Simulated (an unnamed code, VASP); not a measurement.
**ReP2 in VASP and in the unnamed code**

Contents of INCAR:

```
ALGO = Normal ; EDIFF = 1E-6
EDIFFG = -0.04 ; ENCUT = 600
GGA = PE ; IBRION = 2
ISIF = 3 ; ISMEAR = 0
LASPH = T ; LCHARG = F
LREAL = F ; LWAVE = F
NELM = 100 ; NSW = 90
PREC = Accurate ; SIGMA = 0.1
```

The input KPOINTS:

```
k-points
0
Gamma
  6 6 4
```

File POSCAR:

```
ReP2
1.0
    3.6987467000      0.0000000000      0.0000000000
    0.0000000000      3.6987467000      0.0000000000
    0.0000000000      0.0000000000      4.8758584400
Re P
1 2
Direct
    0.0000000000      0.0000000000      0.6276486700
    0.0000000000      0.5000000000      0.9191830100
    0.5000000000      0.0000000000      0.9191830100
```

Input for the unnamed code:

```yaml
crystal:
  lattice:
    - [3.6987467, 0.0, 0.0]
    - [0.0, 3.6987467, 0.0]
    - [0.0, 0.0, 4.87585844]
  atoms:
    - { symbol: Re, position: [0.0, 0.0, 0.62764867] }
    - { symbol: P, position: [0.0, 0.5, 0.91918301] }
    - { symbol: P, position: [0.5, 0.0, 0.91918301] }
basis:
  ecutwfc: 420
kpoints:
  mp_grid: { grid: [6, 6, 4] }
hamiltonian:
  xc: pbe
scf:
  occupations: { method: gaussian, width: 0.1 }
  lower_state_search: "off"
output:
  forces: true
  stress: true
  eigenvalues: true
relax:
  adjacent_minimum: "off"
  f_tol: 0.04
  max_steps: 70
  cell: { stress_tol: 0.4 }
```

Alike in both runs: task relaxation of cell and atoms; functional PBE; k mesh 6 × 6 × 4; occupations gaussian, width 0.1 eV; no spin polarisation.

```csv
,VASP,unnamed code
version,VASP 6.6.1,unnamed code
potentials or method,"VASP PAW PBE potentials, release 64 (Re, P), cutoff 600 eV","scalar-relativistic, plane waves, PAW"
valence electrons in the cell,17,25
```

|  | VASP | unnamed code | unnamed code less VASP |
| --- | --- | --- | --- |
| gap on the k mesh at the Fermi level, each at its own relaxed structure (eV) | none | none | - |
| relaxed volume (Å³/atom) | 16.05 | 15.99 | -0.062 |
| relaxed cell length with the largest relative difference (Å) | 4.017 | 4.010 | -0.0076 |

A gap of «none» marks a metal or a gap that the smearing closes. VASP's potentials hold 17 valence electrons a cell and the unnamed code's 25, so a difference there can come from the potentials and not from the codes.

Spin-orbit coupling is off throughout. Noted on VASP's run: the volume moved by over 15 %.

Cost of the runs:

|  | VASP | unnamed code |
| --- | --- | --- |
| wall time | not given | 25 s |
| run on | 1 core | 1 thread |
| processor | Intel Xeon 6975P-C (Granite Rapids) | Intel Xeon 6975P-C (Granite Rapids) |
| launch command | `mpirun -np 1 vasp_std > vasp.out` | `dft run input.yaml --threads 1 --pin off --max-ram 2560MiB --backend cpu --events-out ev --progress --plain --runs-dir out` |

Each run was timed once on a host shared with other jobs, which can slow it. The unnamed code's time covers its whole relaxation, of 13 steps. The unnamed code was a development build.
